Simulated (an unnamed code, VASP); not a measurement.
One calculation of GaSb, two programs

File POSCAR:

```
GaSb
1.0
    0.0000000000      3.1651241010      3.1651241010
    3.1651241010      0.0000000000      3.1651241010
    3.1651241010      3.1651241010      0.0000000000
Ga Sb
1 1
Direct
    0.0000000000      0.0000000000      0.0000000000
    0.2500000000      0.2500000000      0.2500000000
```

File INCAR.step1:

```
PREC = Accurate
ENCUT = 520
ISMEAR = 0
SIGMA = 0.02
LREAL = False
LASPH = True
NELM = 80
NBANDS = 16
GGA = PE
ALGO = Normal
EDIFF = 1E-4
LWAVE = True
LCHARG = False
```

INCAR.step2

```
PREC = Accurate
ENCUT = 520
EDIFF = 1E-6
ISMEAR = 0
SIGMA = 0.02
LREAL = False
LASPH = True
NELM = 80
ALGO = Normal
ISIF = 2
LWAVE = False
LCHARG = False
METAGGA = R2SCAN
LMIXTAU = True
NBANDS = 16
ISTART = 1
```

Contents of KPOINTS:

```
Automatic mesh
0
Gamma
  10 10 10
```

Input for the unnamed code:

```yaml
crystal:
  lattice:
    - [0.0, 3.165124101, 3.165124101]
    - [3.165124101, 0.0, 3.165124101]
    - [3.165124101, 3.165124101, 0.0]
  atoms:
    - { symbol: Ga, position: [0.0, 0.0, 0.0] }
    - { symbol: Sb, position: [0.25, 0.25, 0.25] }
basis:
  ecutwfc: 500
kpoints:
  mp_grid: { grid: [10, 10, 10] }
hamiltonian:
  xc: r2scan
scf:
  occupations: { method: gaussian, width: 0.02 }
output:
  forces: true
  stress: true
  eigenvalues: true
```

Alike in both runs: task single point; functional r2SCAN; k mesh 10 × 10 × 10; occupations gaussian, width 0.02 eV; no spin polarisation.

|  | VASP | unnamed code |
| --- | --- | --- |
| version | VASP 6.6.1 | unnamed code |
| potentials or method | VASP PAW PBE potentials, release 64 (Ga_d, Sb) | scalar-relativistic, plane waves, PAW |
| plane-wave cutoff (eV) | 520 | 500 |
| valence electrons in the cell | 18 | 28 |

```tsv
	VASP	unnamed code	unnamed code less VASP
gap on the k mesh at the Fermi level (eV)	none	none	-
pressure (GPa)	-4.0	-4.0	-0.05
```

VASP's potentials were made for PBE, not for r2SCAN. A gap of «none» marks a metal or a gap that the smearing closes. With one functional, cell and mesh, what is left measures potentials, basis and numerics. VASP's potentials hold 18 valence electrons a cell and the unnamed code's 28, so a difference there can come from the potentials and not from the codes.

Neither program's run includes spin-orbit coupling.

Time and hardware:

|  | unnamed code | VASP |
| --- | --- | --- |
| wall time | 13 s | not given |
| run on | 1 thread | 1 core |
| processor | Arm Neoverse V1 | AMD EPYC 7R13 (Zen 3) |
| launch command | `dft run input.yaml --threads 1 --pin off --max-ram 2560MiB --backend cpu --events-out ev --progress --plain --runs-dir out` | `mpirun -np 1 vasp_std > vasp.out` |

Each time is that of a single run on a host shared with other jobs, which can slow it. A time includes anything else that the run computed. The unnamed code was a development build. These times show the scale of the cost.
